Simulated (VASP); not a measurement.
A run of VASP 6.6.1 is set up as follows.

Contents of INCAR:

```
SYSTEM = Fe
PREC = Accurate
ENCUT = 520
EDIFF = 1E-6
ISMEAR = -1
SIGMA = 0.1
LREAL = .FALSE.
LASPH = .TRUE.
NELM = 80
ALGO = Normal
ISIF = 2
LWAVE = .FALSE.
LCHARG = .FALSE.
NBANDS = 15
```

The input KPOINTS:

```
regular mesh
0
G
  14 14 8
  0 0 0
```

Contents of POSCAR:

```
Fe
1.0
    2.4081101376      0.0000000000      0.0000000000
   -1.2040550688      2.0854845543      0.0000000000
    0.0000000000      0.0000000000      3.8057326330
Fe
2
Direct
    0.3333333333      0.6666666667      0.2500000000
    0.6666666667      0.3333333333      0.7500000000
```

Potentials or basis: VASP PAW LDA potentials, release 64 (Fe).

Command:

```sh
$ cat potpaw_LDA.64/Fe/POTCAR > POTCAR
$ mpirun -np 1 vasp_std > vasp.out
```

**Question.** What does it give for the band gap on the k mesh?

**Answer.** Zero (bands 8 and 9 overlap by 2.04 eV).

**Question.** What does it give for the pressure?

**Answer.** -0.3 GPa.

Stress tensor (GPa, compression positive):
```
-0.20  0.00  0.00
 0.00 -0.20  0.00
 0.00  0.00 -0.46
```

Caveat: the run has no spin polarisation. Spin polarisation is off, so any magnetic state and its effect on volume and gap are missing.

The LDA single point behind this (2 atoms in its input) took 28 s on one MPI rank of Intel Xeon 8259CL. The host was shared with other jobs, which can slow a run.
